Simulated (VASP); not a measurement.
Here is a VASP 6.6.1 calculation.

Contents of POSCAR:

```
GaN
1.0
    0.0000000000      2.2843743153      2.1929993427
    2.2843743153      0.0000000000      2.1929993427
    2.2843743153      2.2843743153      0.0000000000
Ga N
1 1
Direct
    0.0000000000      0.0000000000      0.0000000000
    0.7500000000      0.7500000000      0.7500000000
```

The input INCAR.step1:

```
ALGO     = Normal         # electronic algorithm
EDIFF    = 1E-4           # SCF threshold, eV
ENCUT    = 520            # plane-wave cutoff, eV
GGA      = PE             # functional
ISMEAR   = 0              # smearing method
LASPH    = T              # aspherical terms in the spheres
LCHARG   = F              # write CHGCAR
LREAL    = F              # projectors in reciprocal space
LWAVE    = T              # write WAVECAR
NBANDS   = 16             # bands
NELM     = 60             # most SCF steps
PREC     = Accurate       # precision mode
SIGMA    = 0.05           # smearing width, eV
```

Contents of INCAR.step2:

```
ALGO     = Normal         # electronic algorithm
EDIFF    = 1E-6           # SCF threshold, eV
ENCUT    = 520            # plane-wave cutoff, eV
ISIF     = 2              # what is computed and relaxed
ISMEAR   = 0              # smearing method
ISTART   = 1            
LASPH    = T              # aspherical terms in the spheres
LCHARG   = F              # write CHGCAR
LMIXTAU  = T            
LREAL    = F              # projectors in reciprocal space
LWAVE    = F              # write WAVECAR
METAGGA  = R2SCAN         # meta-GGA
NBANDS   = 16             # bands
NELM     = 60             # most SCF steps
PREC     = Accurate       # precision mode
SIGMA    = 0.05           # smearing width, eV
```

The input KPOINTS:

```
k-points
0
Gamma
  12 12 12
```

Potentials or basis: VASP PAW PBE potentials, release 64 (Ga_d, N).

Launch:

```console
$ cat potpaw_PBE.64/Ga_d/POTCAR potpaw_PBE.64/N/POTCAR > POTCAR
$ cp INCAR.step1 INCAR
$ mpirun -np 1 vasp_std > vasp.out
$ cp INCAR.step2 INCAR
$ mpirun -np 1 vasp_std > vasp.out
```

Q: What does it give for the band gap on the k mesh?

A: 2.00 eV.

Q: Predict the pressure.

A: -0.2 GPa.

Stress tensor (GPa, compression positive):
```
-1.83  0.00  0.00
 0.00 -1.83  0.00
 0.00  0.00  2.98
```

Caveat: the PAW data sets were made with another functional, which shifts forces and pressure a little.

The r2SCAN single point behind this (2 atoms in its input) needed 3.4 min on one MPI rank of AMD EPYC 7R32 (Zen 2). The host was shared with other jobs, which can slow a run.
